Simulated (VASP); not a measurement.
# Al16Ru15 (a cell with a defect) in VASP: single point with PBE

Aim: the single point of Al16Ru15 (a cell with a defect) with PBE.

Program: VASP 6.6.1. These are calculated values, not measurements. Logs are shortened: lines on timing, memory, paths and dates and some standing lists are left out, and cuts for length are marked.

### Step 1. The cell of the first run

The cell holds a defect, 31 atoms: a = 8.495 Å, b = 8.495 Å, c = 8.495 Å, α = 60.00°, β = 60.00°, γ = 60.00°.

### Step 2. Single point, PBE

The input, INCAR:

```
SYSTEM = Al16Ru15
PREC = Accurate
ENCUT = 400
EDIFF = 1E-6
ISMEAR = 1
SIGMA = 0.1
LREAL = Auto
LASPH = .True.
NELM = 120
ALGO = Normal
ISIF = 2
LWAVE = .False.
LCHARG = .False.
GGA = PE
NBANDS = 150
GGA_COMPAT = .False.
```

The input, KPOINTS:

```
regular mesh
0
Gamma
  1 1 1
  0 0 0
```

The input, POSCAR:

```
Al16Ru15
1.0
    0.0000000000      6.0068828200      6.0068828200
    6.0068828200      0.0000000000      6.0068828200
    6.0068828200      6.0068828200      0.0000000000
Al Ru
16 15
Direct
    0.0025335936      0.0042769271     -0.0139829596
    0.2506935869      0.2524602270      0.2256759522
    0.0026724344      0.0043503429      0.5068314284
    0.2507897266      0.2524964354      0.7697305971
   -0.0028721220      0.5013303223      0.0004269269
    0.2578645275      0.7374423861      0.2522424767
   -0.0211670518      0.5243574903      0.4983506570
    0.2421742763      0.7647303331      0.7464764395
    0.4997135103     -0.0012596384      0.0004613874
    0.7357832061      0.2594346430      0.2522473878
    0.5230783743     -0.0199388774      0.4984048449
    0.7630358603      0.2437935022      0.7465474414
    0.4967231906      0.4983529877      0.0132962474
    0.7484457638      0.7500066399      0.2492640601
    0.4968168332      0.4985240415      0.4911142082
    0.7484873827      0.7499793379      0.7519217763
    0.1167122817      0.1183492373      0.1320734937
    0.1800238214      0.1813116774      0.5687076146
    0.3815365754      0.3832116539      0.8673043334
    0.1193089696      0.6271216058      0.1236911094
    0.3778574625      0.8771227370      0.3711977688
    0.1195853193      0.6271758769      0.6294855607
    0.3777428440      0.8771527859      0.8735186214
    0.6253098508      0.1209567461      0.1237946573
    0.8754641397      0.3794774375      0.3712202430
    0.6254829023      0.1211825704      0.6295965168
    0.8755424665      0.3793280256      0.8734868246
    0.6255426671      0.6270809025      0.1233880404
    0.8816417198      0.8831756269      0.3675303092
    0.6167574116      0.6182377135      0.6323831534
    0.8759202831      0.8775705566      0.8731155005
```

Potentials or basis: VASP PAW PBE potentials, release 64 (Al, Ru_pv).

Run with:

```
> cat potpaw_PBE.64/Al/POTCAR potpaw_PBE.64/Ru_pv/POTCAR > POTCAR
> mpirun -np 1 vasp_gam > vasp.out
```

OUTCAR:

```text
SYSTEM = Al16Ru15
   PREC = Accurate
   ENCUT = 400
   EDIFF = 1E-6
   ISMEAR = 1
   LREAL = Auto
   LASPH = .True.
   NELM = 120
   ISIF = 2
   GGA = PE

 ion  position               nearest neighbor table
   1  0.003  0.004  0.986-  31 2.54  17 2.60  27 2.60  23 2.60  20 2.62  24 2.62  29 2.65  12 2.88
                             8 2.88  18 2.95   4 2.99  14 3.05  10 3.13   6 3.13
   2  0.251  0.252  0.226-  18 2.46  19 2.49  17 2.52  24 2.60  20 2.60  25 2.61  21 2.61   5 2.88
                             9 2.88  13 2.97   3 2.99   7 3.27  11 3.27
   3  0.003  0.004  0.507-  31 2.54  25 2.60  21 2.60  17 2.60  22 2.62  26 2.62  29 2.65   8 2.88
                            12 2.88  18 2.94   2 2.99  16 3.06  10 3.13   6 3.13
   4  0.251  0.252  0.770-  18 2.46  19 2.50  17 2.52  22 2.60  26 2.60  27 2.61  23 2.61   5 2.88
                             9 2.88  15 2.97   1 2.99   7 3.26  11 3.27
   5  0.997  0.501  0.000-  27 2.57  25 2.57  22 2.57  20 2.58  28 2.58  31 2.61  17 2.66  19 2.67
                             2 2.88   4 2.88  16 2.99  14 2.99  10 3.02   8 3.06
   6  0.258  0.737  0.252-  28 2.55  29 2.61  22 2.62  20 2.62  21 2.63  23 2.63  17 2.64  15 2.87
                            13 2.87   7 2.97   9 3.02   3 3.13   1 3.13
   7  0.979  0.524  0.498-  18 2.46  29 2.49  30 2.52  20 2.60  22 2.60  27 2.61  25 2.61  16 2.88
                            14 2.88   6 2.97  12 2.99   4 3.26   2 3.27
   8  0.242  0.765  0.746-  31 2.54  30 2.60  23 2.60  21 2.60  22 2.62  20 2.62  19 2.65   1 2.88
                             3 2.88  18 2.94  11 2.99   5 3.06  13 3.13  15 3.13
   9  0.500  0.999  0.000-  23 2.57  21 2.57  26 2.57  24 2.57  28 2.58  31 2.61  17 2.66  19 2.67
                             2 2.88   4 2.88  16 2.99  14 2.99   6 3.02  12 3.05
  10  0.736  0.259  0.252-  28 2.55  29 2.61  26 2.62  24 2.62  25 2.63  27 2.63  17 2.64  15 2.87
                            13 2.87  11 2.97   5 3.02   1 3.13   3 3.13
  11  0.523  0.980  0.498-  18 2.46  29 2.49  30 2.52  24 2.60  26 2.60  23 2.61  21 2.61  16 2.88
                            14 2.88  10 2.97   8 2.99   4 3.27   2 3.27
  12  0.763  0.244  0.747-  31 2.54  30 2.60  27 2.60  25 2.61  26 2.62  24 2.62  19 2.65   1 2.88
                             3 2.88  18 2.95   7 2.99   9 3.05  13 3.13  15 3.13
  13  0.497  0.498  0.013-  28 2.55  19 2.61  24 2.62  20 2.62  23 2.63  27 2.63  30 2.64  10 2.87
                             6 2.87   2 2.97  16 3.02  12 3.13   8 3.13
  14  0.748  0.750  0.249-  25 2.57  21 2.57  20 2.57  24 2.57  28 2.58  31 2.61  30 2.66  29 2.67
                            11 2.88   7 2.88   5 2.99   9 2.99  15 3.02   1 3.05
  15  0.497  0.499  0.491-  28 2.55  19 2.61  22 2.62  26 2.62  21 2.63  25 2.63  30 2.64   6 2.87
                            10 2.87   4 2.97  14 3.02   8 3.13  12 3.13
  16  0.748  0.750  0.752-  27 2.57  23 2.57  22 2.57  26 2.57  28 2.58  31 2.61  30 2.66  29 2.67
                            11 2.88   7 2.88   5 2.99   9 2.99  13 3.02   3 3.06
  17  0.117  0.118  0.132-   2 2.52   4 2.52   1 2.60   3 2.60   6 2.64  10 2.64   5 2.66   9 2.66
                            29 2.82  23 3.00  27 3.00  21 3.01  25 3.01  19 3.18
  18  0.180  0.181  0.569-   4 2.46   2 2.46   7 2.46  11 2.46   3 2.94   8 2.94  12 2.95   1 2.95
                            21 3.08  25 3.08  23 3.09  27 3.09
  19  0.382  0.383  0.867-   2 2.49   4 2.50  15 2.61  13 2.61  12 2.65   8 2.65   5 2.67   9 2.67
                            30 2.82  26 3.00  22 3.00  24 3.01  20 3.01  17 3.18
  20  0.119  0.627  0.124-  14 2.57   5 2.58   7 2.60   2 2.60   1 2.62   8 2.62  13 2.62   6 2.62
                            25 2.95  31 2.97  29 3.01  19 3.01  23 3.05
  21  0.378  0.877  0.371-  14 2.57   9 2.57   3 2.60   8 2.60   2 2.61  11 2.61  15 2.63   6 2.63
                            24 2.95  28 2.99  30 3.01  17 3.01  22 3.05  18 3.08
  22  0.120  0.627  0.629-   5 2.57  16 2.57   4 2.60   7 2.60   8 2.62   3 2.62  15 2.62   6 2.62
                            27 2.95  31 2.97  19 3.00  29 3.01  21 3.05
  23  0.378  0.877  0.874-   9 2.57  16 2.57   8 2.60   1 2.60  11 2.61   4 2.61   6 2.63  13 2.63
                            26 2.95  28 2.99  17 3.00  30 3.01  20 3.05  18 3.09
  24  0.625  0.121  0.124-  14 2.57   9 2.57  11 2.60   2 2.60   1 2.62  12 2.62  13 2.62  10 2.62
                            21 2.95  31 2.97  29 3.01  19 3.01  27 3.06
  25  0.875  0.379  0.371-  14 2.57   5 2.57   3 2.60  12 2.61   2 2.61   7 2.61  15 2.63  10 2.63
                            20 2.95  28 2.99  30 3.01  17 3.01  26 3.05  18 3.08
  26  0.625  0.121  0.630-   9 2.57  16 2.57   4 2.60  11 2.60  12 2.62   3 2.62  10 2.62  15 2.62
                            23 2.95  31 2.97  19 3.00  29 3.01  25 3.05
  27  0.876  0.379  0.873-   5 2.57  16 2.57  12 2.60   1 2.60   7 2.61   4 2.61  10 2.63  13 2.63
                            22 2.95  28 2.99  17 3.00  30 3.01  24 3.06  18 3.09
  28  0.626  0.627  0.123-  13 2.55  10 2.55   6 2.55  15 2.55  16 2.58   5 2.58   9 2.58  14 2.58
                            27 2.99  23 2.99  25 2.99  21 2.99  31 3.01
  29  0.882  0.883  0.368-  11 2.49   7 2.49   6 2.61  10 2.61   3 2.65   1 2.65  16 2.67  14 2.67
                            17 2.82  22 3.01  20 3.01  26 3.01  24 3.01  30 3.18
  30  0.617  0.618  0.632-  11 2.52   7 2.52  12 2.60   8 2.60  13 2.64  15 2.64  16 2.66  14 2.66
                            19 2.82  27 3.01  25 3.01  23 3.01  21 3.01  29 3.18
  31  0.876  0.878  0.873-   1 2.54  12 2.54   8 2.54   3 2.54  14 2.61   9 2.61  16 2.61   5 2.61
                            26 2.97  20 2.97  22 2.97  24 2.97  28 3.01

  LATTYP: Found a face centered cubic cell.
 ALAT       =    12.0137656400

  Lattice vectors:

 A1 = (   0.0000000000,   6.0068828200,   6.0068828200)
 A2 = (   6.0068828200,   0.0000000000,   6.0068828200)
 A3 = (   6.0068828200,   6.0068828200,   0.0000000000)

Analysis of symmetry for initial positions (statically):
=====================================================================
 Subroutine PRICEL returns:
[... 119 lines left out ...]

  Cartesian coordinates                     Fractional coordinates (reciprocal lattice)
    -0.083237848  0.083237848  0.083237848     1.000000000  0.000000000  0.000000000
     0.083237848 -0.083237848  0.083237848     0.000000000  1.000000000  0.000000000
     0.083237848  0.083237848 -0.083237848     0.000000000  0.000000000  1.000000000

  Length of vectors
     0.144172182  0.144172182  0.144172182

  Shift w.r.t. Gamma in fractional coordinates (k-lattice)
     0.000000000  0.000000000  0.000000000

 Subroutine IBZKPT returns following result:
 ===========================================

 Found      1 irreducible k-points:

 Following reciprocal coordinates:
            Coordinates               Weight
  0.000000  0.000000  0.000000      1.000000
   k-points           NKPTS =      1   k-points in BZ     NKDIM =      1   number of bands    NBANDS=    150
   number of dos      NEDOS =    301   number of ions     NIONS =     31
   total plane-waves  NPLWV = 175616
   dimension x,y,z NGX =    56 NGY =   56 NGZ =   56
   dimension x,y,z NGXF=   112 NGYF=  112 NGZF=  112
   ions per type =              16  15
   NGX,Y,Z   is equivalent  to a cutoff of  10.96, 10.96, 10.96 a.u.
   NGXF,Y,Z  is equivalent  to a cutoff of  21.92, 21.92, 21.92 a.u.
 SYSTEM =  Al16Ru15
   PREC   = accura    normal or accurate (medium, high low for compatibility)
   ISTART =      0    job   : 0-new  1-cont  2-samecut
   ICHARG =      2    charge: 1-file 2-atom 10-const
   ISPIN  =      1    spin polarized calculation?
   LNONCOLLINEAR =      F non collinear calculations
   LSORBIT =      F    spin-orbit coupling
   LASPH  =      T    aspherical Exc in radial PAW
   ENCUT  =  400.0 eV  29.40 Ry    5.42 a.u.  13.85 13.85 13.85*2*pi/ulx,y,z
   NELM   =    120;   NELMIN=  2; NELMDL= -5     # of ELM steps
   EDIFF  = 0.1E-05   stopping-criterion for ELM
   LREAL  =      T    real-space projection
   EDIFFG = 0.1E-04   stopping-criterion for IOM
   NSW    =      0    number of steps for IOM
   IBRION =     -1    ionic relax: 0-MD 1-quasi-New 2-CG
   NFREE  =      0    steps in history (QN), initial steepest desc. (CG)
   ISIF   =      2    stress and relaxation
   ISYM   =      2    0-nonsym 1-usesym 2-fastsym
   POTIM  = 0.5000    time-step for ionic-motion
   TEBEG  =    0.0;   TEEND  =   0.0 temperature during run
   PSTRESS=    0.0 pullay stress
   NELECT =     258.0000    total number of electrons
   NUPDOWN=      -1.0000    fix difference up-down
   EMIN   =  10.00;   EMAX   =-10.00  energy-range for DOS
   EFERMI =   0.00;   METHOD = LEGACY
   ISMEAR =     1;   SIGMA  =   0.10  broadening in eV -4-tet -1-fermi 0-gaus
   EFERMI_NEDOS =   21; number of points for ismear=-14 and -15
   IALGO  =     38    algorithm
   IMIX   =      4    mixing-type and parameters
     AMIX     =   0.40;   BMIX     =  1.00
     AMIX_MAG =   1.60;   BMIX_MAG =  1.00
  volume/ion in A,a.u.               =      13.98        94.37
  Fermi-wavevector in a.u.,A,eV,Ry     =   1.377069  2.602282 25.800972  1.896318
  Thomas-Fermi vector in A             =   2.502256
   LORBIT       =      0    0 simple, 1 ext, 2 COOP (PROOUT), +10 PAW based schemes
   GGA     = PE    functional components
   LHFCALC =     F    Hartree Fock is set to
   AEXX    =    0.0000 exact exchange contribution
   IVDW    =     0    specifies the selected vdW correction
   LEPSILON=     F    determine dielectric tensor
   LRPA    =     F    only Hartree local field effects (RPA)
 non-spin polarized calculation
 Methfessel and Paxton  Order N= 1 SIGMA  =   0.10
  energy-cutoff  :      400.00
  volume of cell :      433.49
 maximum number of plane-waves:      3900
 NGX is ok and might be reduce to    54

 number of electron     257.9999985 magnetization

 Free energy of the ion-electron system (eV)
  ---------------------------------------------------
  ext. energy  EPLUGINS =         0.00000000
  ---------------------------------------------------
  free energy    TOTEN  =      -221.73725133 eV

  energy without entropy =     -221.69152530  energy(sigma->0) =     -221.72200932

 E-fermi :   9.7178     XC(G=0): -12.2740

 val. band max:        9.6816180680   @ k =   0.0000   0.0000   0.0000
 cond. band min:       9.7298706470   @ k =   0.0000   0.0000   0.0000
 fundamental gap:      0.0482525790
 Fermi energy:         9.7177981590

 k-point     1 :       0.0000    0.0000    0.0000
  band No.  band energies     occupation
      1     -32.4721      2.00000
      2     -32.4398      2.00000
      3     -32.4397      2.00000
      4     -32.4227      2.00000
      5     -32.4025      2.00000
      6     -32.4021      2.00000
[... 133 lines left out ...]
    140      11.8542      0.00000
    141      11.9860      0.00000
 [bands above 141 left out]

------------------------ aborting loop because EDIFF is reached ----------------------------------------

  FORCE on cell =-STRESS in cart. coord.  units (eV):
  Direction    XX          YY          ZZ          XY          YZ          ZX
  --------------------------------------------------------------------------------------
  -------------------------------------------------------------------------------------
  Total      -10.5914426    -10.5880531    -11.2508809     -0.0059837      0.0352884      0.0700862
  in kB      -39.1460750    -39.1335474    -41.5833652     -0.0221159      0.1304262      0.2590394
  external PRESSURE =     -39.9543292 kB  Pullay stress =       0.0000000 kB

 VOLUME and BASIS-vectors are now :
 -----------------------------------------------------------------------------
  energy-cutoff  :      400.00
  volume of cell :      433.49
      direct lattice vectors                 reciprocal lattice vectors
     0.000000000  6.006882820  6.006882820    -0.083237848  0.083237848  0.083237848
     6.006882820  0.000000000  6.006882820     0.083237848 -0.083237848  0.083237848
     6.006882820  6.006882820  0.000000000     0.083237848  0.083237848 -0.083237848

 POSITION                                       TOTAL-FORCE (eV/Angst)
 -----------------------------------------------------------------------------------
      5.94858      5.93811      0.04091         0.028811      0.032064      0.247130
      2.87211      2.86150      3.02239         0.329734      0.331703      0.231545
      3.07061      3.06053      0.04219        -0.038146     -0.036180      0.249431
      6.14040      6.13015      3.02318        -0.304186     -0.301543      0.240015
      3.01400      5.99219      9.00106        -0.042609      0.056655      0.076670
      5.94492      3.06415      5.97869         0.014307     -0.019867      0.077872
[... 23 lines left out ...]
      7.51233      7.50344      7.41847        -0.003190     -0.002834      0.127191
     10.51617     10.50625     10.53301        -0.001341     -0.001906      0.420132
 -----------------------------------------------------------------------------------
    total drift:                                0.004206     -0.005061      0.004808

  FREE ENERGIE OF THE ION-ELECTRON SYSTEM (eV)
  ---------------------------------------------------
  free  energy   TOTEN  =      -221.7372513300 eV

  energy  without entropy=     -221.6915253010  energy(sigma->0) =     -221.72200932
```

Run time: 3.2 min. Hardware: 1 thread of Intel Xeon (Emerald Rapids), shared host; peak memory 0.39 GiB.

What came out:

- Free energy: -221.7373 eV
- Pressure: -4.0 GPa
- Largest force: 4.751 eV/Å

Forces on the atoms (eV/Å):
```
Al   0.029  0.032  0.247
Al   0.330  0.332  0.232
Al  -0.038 -0.036  0.249
Al  -0.304 -0.302  0.240
Al  -0.043  0.057  0.077
Al   0.014 -0.020  0.078
Al  -0.317  0.312  0.239
Al  -0.038  0.032  0.249
Al   0.056 -0.043  0.075
Al  -0.020  0.017  0.079
Al   0.322 -0.327  0.236
Al   0.029 -0.036  0.249
Al  -0.020 -0.019  0.082
Al   0.054  0.051  0.073
Al   0.014  0.018  0.078
Al  -0.049 -0.053  0.077
Ru   0.002  0.001  0.126
Ru  -0.006 -0.005 -4.751
Ru  -0.004 -0.002  0.104
Ru  -0.007 -0.362  0.116
Ru  -0.248 -0.004  0.204
Ru   0.370 -0.002  0.112
Ru  -0.002  0.252  0.204
Ru  -0.362 -0.002  0.117
Ru  -0.005 -0.248  0.204
Ru  -0.006  0.366  0.113
Ru   0.253 -0.002  0.203
Ru   0.007  0.003  0.038
Ru  -0.007 -0.004  0.102
Ru  -0.003 -0.003  0.127
Ru  -0.001 -0.002  0.420
```

Caveat: the k points lie up to 0.91 Å⁻¹ apart, too coarse for converged energies, forces and pressures.
